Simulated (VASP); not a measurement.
Input of a VASP 6.6.1 run:

INCAR

```
  PREC = Accurate
  ENCUT = 500
  EDIFF = 1E-6
  ISMEAR = 0
  SIGMA = 0.2
  LREAL = False
  LASPH = True
  NELM = 120
  ALGO = Normal
  ISIF = 2
  LWAVE = False
  LCHARG = False
  GGA = PE
  NBANDS = 43
  GGA_COMPAT = False
```

KPOINTS

```
Automatic mesh
0
Gamma
  3 3 3
```

The input POSCAR:

```
Si3Sn4
1.0
    0.0000000000      4.9347634722      4.9347634722
    4.9347634722      0.0000000000      4.9347634722
    4.9347634722      4.9347634722      0.0000000000
Si Sn
3 4
Direct
    0.7500000000      0.7500000000      0.7500000000
    0.2500000000      0.2500000000      0.2500000000
    0.5000000000      0.5000000000      0.5000000000
    0.1051884880      0.1051884880      0.1051884880
    0.1051884880      0.1051884880      0.6844345359
    0.1051884880      0.6844345359      0.1051884880
    0.6844345359      0.1051884880      0.1051884880
```

Potentials or basis: VASP PAW PBE potentials, release 64 (Si, Sn_d).

Command:

```bash
$ cat potpaw_PBE.64/Si/POTCAR potpaw_PBE.64/Sn_d/POTCAR > POTCAR
$ mpirun -np 1 vasp_std > vasp.out
```

Q: Estimate the largest force.

A: 0.004 eV/Å.

Q: Predict the band gap on the k mesh.

A: Zero (bands 34 and 35 overlap by 0.80 eV).

Q: What does it give for the pressure?

A: 0.4 GPa.

Forces on the atoms (eV/Å):
```
Si   0.000  0.000  0.000
Si   0.000  0.000  0.000
Si   0.000  0.000  0.000
Sn  -0.002 -0.002 -0.002
Sn   0.002  0.002 -0.002
Sn   0.002 -0.002  0.002
Sn  -0.002  0.002  0.002
```

Caveat: the k points lie up to 0.37 Å⁻¹ apart, too coarse for converged energies and pressures of a metal; semilocal functionals underestimate gaps, and a narrow one can read as zero; spin-orbit coupling is left out, which moves the levels of the heavy elements.

Run time: the PBE single point behind this (7 atoms in its input) took 93 s on one MPI rank of Intel Xeon (Emerald Rapids). The host was shared with other jobs, which can slow a run.
